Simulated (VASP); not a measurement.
# C in VASP: relaxation of the atoms with PBE+D3(BJ)

Aim: the relaxation of the atoms of C with PBE+D3(BJ).

All numbers are computed with VASP 6.6.1; they aren't measurements. Logs are shortened: lines on timing, memory, paths and dates and some standing lists are left out, and cuts for length are marked.

## (1) The cell of the first run

The cell holds a slab with vacuum, 4 atoms: a = 2.466 Å, b = 2.466 Å, c = 32.600 Å, α = 90.00°, β = 90.00°, γ = 60.00°.

## (2) Relaxation of the atoms, PBE+D3(BJ)

Input file INCAR:

```
SYSTEM = C
PREC = Accurate ; ENCUT = 520
EDIFF = 1E-6 ; ISMEAR = 0
SIGMA = 0.1 ; LREAL = .False.
LASPH = .True. ; NELM = 100
ALGO = Normal ; ISIF = 2
LWAVE = .False. ; LCHARG = .False.
LDIPOL = .True. ; IDIPOL = 3
DIPOL = 0.5 0.5 0.500 ; GGA = PE
IVDW = 12 ; IBRION = 2
NSW = 70 ; EDIFFG = -0.01
```

Input file KPOINTS:

```
Automatic mesh
0
Gamma
  21 21 1
  0 0 0
```

Input file POSCAR:

```
C
1.0
    2.4656963732     -0.0000077612      0.0000000000
    1.2328554421      2.1353515083      0.0000000000
    0.0000000000      0.0000000000     32.6000552997
C
4
Selective dynamics
Direct
    0.1656234911      0.1656234911      0.4493865889  F F T
    0.4989568501      0.4989568501      0.4493861648  T T T
    0.4989568245      0.4989568245      0.5506138352  F F T
    0.8322901834      0.8322901834      0.5506134111  T T T
```

Potentials or basis: VASP PAW PBE potentials, release 64 (C).

The run is started by

```bash
$ cat potpaw_PBE.64/C/POTCAR > POTCAR
$ mpirun -np 1 vasp_std > vasp.out
```

OUTCAR:

```text
SYSTEM = C
   PREC = Accurate
   ENCUT = 520
   EDIFF = 1E-6
   ISMEAR = 0
   LREAL = .False.
   LASPH = .True.
   NELM = 100
   ISIF = 2
   GGA = PE
   IVDW = 12
   IBRION = 2
   NSW = 70
   EDIFFG = -0.01
 IVDW          = 12

 ion  position               nearest neighbor table
   1  0.166  0.166  0.449-   2 1.42   2 1.42   2 1.42
   2  0.499  0.499  0.449-   1 1.42   1 1.42   1 1.42
   3  0.499  0.499  0.551-   4 1.42   4 1.42   4 1.42
   4  0.832  0.832  0.551-   3 1.42   3 1.42   3 1.42

  LATTYP: Found a hexagonal cell.
 ALAT       =     2.4656963733
 C/A-ratio  =    13.2214394494

  Lattice vectors:

 A1 = (  -1.2328554421,  -2.1353515083,   0.0000000000)
 A2 = (   2.4656963732,  -0.0000077612,   0.0000000000)
 A3 = (   0.0000000000,   0.0000000000,  32.6000552997)

Analysis of symmetry for initial positions (statically):
=====================================================================
 Subroutine PRICEL returns:
 Original cell was already a primitive cell.

 Routine SETGRP: Setting up the symmetry group for a
 hexagonal supercell.

 Subroutine GETGRP returns: Found 12 space group operations
 (whereof  2 operations were pure point group operations)
 out of a pool of 24 trial point group operations.

The static configuration has the point symmetry C_1h.
 The point group associated with its full space group is D_3d.

Analysis of symmetry for dynamics (positions and initial velocities):
=====================================================================
 Subroutine PRICEL returns:
 Original cell was already a primitive cell.

 Routine SETGRP: Setting up the symmetry group for a
 hexagonal supercell.

 Subroutine GETGRP returns: Found 12 space group operations
 (whereof  2 operations were pure point group operations)
 out of a pool of 24 trial point group operations.

The dynamic configuration has the point symmetry C_1h.
 The point group associated with its full space group is D_3d.

Analysis of constrained symmetry for selective dynamics:
=====================================================================
 Subroutine PRICEL returns:
 Original cell was already a primitive cell.

 Routine SETGRP: Setting up the symmetry group for a
 hexagonal supercell.

 Subroutine GETGRP returns: Found 12 space group operations
 (whereof  2 operations were pure point group operations)
 out of a pool of 24 trial point group operations.

The constrained configuration has the point symmetry C_1h.
[... 141 lines left out ...]
   NGX =  9   NGY =  9   NGZ =121

--------------------------------------- Ionic step        1  -------------------------------------------

 number of electron      15.9999996 magnetization

 Free energy of the ion-electron system (eV)
  ---------------------------------------------------
  ext. energy  EPLUGINS =         0.00000000
  ---------------------------------------------------
  free energy    TOTEN  =       -36.86846959 eV

  energy without entropy =      -36.86795786  energy(sigma->0) =      -36.86821373

------------------------ aborting loop because EDIFF is reached ----------------------------------------

 Edisp (eV)   -0.48423

 E8    (eV) :    -0.1453
[... 111 lines left out ...]
  FREE ENERGIE OF THE ION-ELECTRON SYSTEM (eV)
  ---------------------------------------------------
  free  energy   TOTEN  =       -37.3528290061 eV

  energy  without entropy=      -37.3523172687  energy(sigma->0) =      -37.35257314

[... ionic steps 4 to 9 ...]

--------------------------------------- Ionic step       10  -------------------------------------------

 number of electron      15.9999994 magnetization

------------------------ aborting loop because EDIFF is reached ----------------------------------------
[... 37 lines left out ...]
--------------------------------------- Ionic step       11  -------------------------------------------

 number of electron      15.9999995 magnetization

 dipolmoment           0.000000      0.000000      0.000000 electrons x Angstroem

------------------------ aborting loop because EDIFF is reached ----------------------------------------

 Edisp (eV)   -0.47297

 E8    (eV) :    -0.1414
[... 33 lines left out ...]
--------------------------------------- Ionic step       12  -------------------------------------------

 number of electron      15.9999994 magnetization

 dipolmoment           0.000000      0.000000     -0.000000 electrons x Angstroem

 Free energy of the ion-electron system (eV)
  ---------------------------------------------------
  ext. energy  EPLUGINS =         0.00000000
  ---------------------------------------------------
  free energy    TOTEN  =       -36.88044071 eV

  energy without entropy =      -36.87992894  energy(sigma->0) =      -36.88018482

 E-fermi :  -2.4292     XC(G=0):  -2.4101

 val. band max:       -2.4291762459   @ k =  -0.3333   0.3333   0.0000
 cond. band min:      -2.1101920346   @ k =  -0.3333   0.3333   0.0000
 fundamental gap:      0.3189842113
 Fermi energy:        -2.4291760762

 k-point     1 :       0.0000    0.0000    0.0000
  band No.  band energies     occupation
      1     -22.0077      2.00000
      2     -21.8728      2.00000
      3     -10.4805      2.00000
      4      -9.5734      2.00000
      5      -5.4609      2.00000
      6      -5.4609      2.00000
      7      -5.4529      2.00000
      8      -5.4529      2.00000
      9       0.9993      0.00000
     10       1.3590      0.00000
     11       1.8655      0.00000
     12       2.1689      0.00000
[... 331 lines left out ...]
 k-point    24 :       0.2857    0.0952    0.0000
  band No.  band energies     occupation
      1     -20.5127      2.00000
      2     -20.3902      2.00000
      3      -9.6076      2.00000
      4      -9.5722      2.00000
      5      -8.6970      2.00000
      6      -7.9459      2.00000
      7      -7.9237      2.00000
      8      -7.8509      2.00000
      9       3.0151      0.00000
     10       3.3947      0.00000
     11       3.9571      0.00000
     12       4.2518      0.00000

 [... further k-points ...]

------------------------ aborting loop because EDIFF is reached ----------------------------------------

 vacuum level on the upper side and lower side of the slab       (xc-potential included)        -0.108        -0.108

 Edisp (eV)   -0.47414

 E8    (eV) :    -0.1418

  FORCE on cell =-STRESS in cart. coord.  units (eV):
  Direction    XX          YY          ZZ          XY          YZ          ZX
  --------------------------------------------------------------------------------------
  -------------------------------------------------------------------------------------
  Total       0.11001     0.11001    -0.02063     0.00000    -0.00000    -0.00000
  in kB       1.02685     1.02685    -0.19255     0.00000    -0.00000    -0.00000
  external pressure =        0.62 kB  Pullay stress =        0.00 kB
[... 19 lines left out ...]
  FREE ENERGIE OF THE ION-ELECTRON SYSTEM (eV)
  ---------------------------------------------------
  free  energy   TOTEN  =       -37.3545766186 eV

  energy  without entropy=      -37.3540648449  energy(sigma->0) =      -37.35432073

 reached required accuracy - stopping structural energy minimisation

 vacuum level on the upper side and lower side of the slab         1.743         1.743
```

OSZICAR:

```text
N       E                     dE             d eps       ncg     rms          rms(c)
DAV:   1     0.123606307106E+03    0.12361E+03   -0.64004E+03  1268   0.991E+02
DAV:   2    -0.211458158417E+02   -0.14475E+03   -0.12517E+03  1904   0.195E+02
DAV:   3    -0.387495145247E+02   -0.17604E+02   -0.16897E+02  1420   0.848E+01
[... 95 lines left out ...]
DAV:   2    -0.368804886063E+02   -0.16950E-03   -0.51061E-03  1236   0.648E-01    0.789E-02
DAV:   3    -0.368804296563E+02    0.58950E-04   -0.45783E-04  1340   0.215E-01    0.181E-02
DAV:   4    -0.368804383858E+02   -0.87295E-05   -0.13162E-04  1276   0.812E-02    0.743E-03
DAV:   5    -0.368804406624E+02   -0.22765E-05   -0.45670E-06  1520   0.160E-02    0.266E-03
DAV:   6    -0.368804407097E+02   -0.47320E-07   -0.66071E-07   848   0.791E-03
  12 F= -.37354577E+02 E0= -.37354321E+02  d E =-.413071E-04
```

Run time: 6 min. Hardware: 1 thread of Intel Xeon Platinum 8559C (Emerald Rapids), shared host; peak memory 0.32 GiB.

Results:

| Quantity | Value |
| --- | --- |
| Free energy | -37.3546 eV |
| Energy gained by relaxing | 0.5 meV/atom |
| Ionic steps | 12 |
| Band gap on the k mesh | zero (filled and empty bands touch) |
| Dispersion energy per atom | -0.119 eV |

The path:
| step | energy change (eV) | largest force on free atoms (eV/Å) | pressure (GPa) |
| --- | --- | --- | --- |
| 1 | 0.0000 | 0.0293 | 0.09 |
| 2 | -0.0001 | 0.0247 | 0.09 |
| 3 | -0.0001 | 0.0517 | 0.09 |
| 4 | -0.0002 | 0.0508 | 0.09 |
| 5 | -0.0002 | 0.0493 | 0.09 |
| 6 | -0.0004 | 0.0450 | 0.09 |
| 7 | -0.0007 | 0.0376 | 0.09 |
| 8 | -0.0012 | 0.0220 | 0.08 |
| 9 | -0.0018 | 0.0156 | 0.07 |
| 10 | -0.0018 | 0.0239 | 0.06 |
| 11 | -0.0016 | 0.0625 | 0.06 |
| 12 | -0.0019 | 0.0019 | 0.06 |

Final structure:
```yaml
crystal:
  lattice:
    - [2.46570, -0.00001, 0.00000]
    - [1.23286, 2.13535, 0.00000]
    - [0.00000, 0.00000, 32.60006]
  atoms:
    - { symbol: C, position: [0.16562, 0.16562, 0.44781] }
    - { symbol: C, position: [0.49896, 0.49896, 0.44782] }
    - { symbol: C, position: [0.49896, 0.49896, 0.55218] }
    - { symbol: C, position: [0.83229, 0.83229, 0.55219] }
```

Levels at points of the mesh, in eV from the Fermi level:
| k point | band 5 | band 6 | band 7 | band 8 | band 9 | band 10 | band 11 | band 12 |
| --- | --- | --- | --- | --- | --- | --- | --- | --- |
| (0.00, 0.00, 0.00) | -3.03 | -3.03 | -3.02 | -3.02 | 3.43 | 3.79 | 4.29 | 4.60 |

The gap in the log of VASP goes by the Fermi energy; the results here count the filled bands.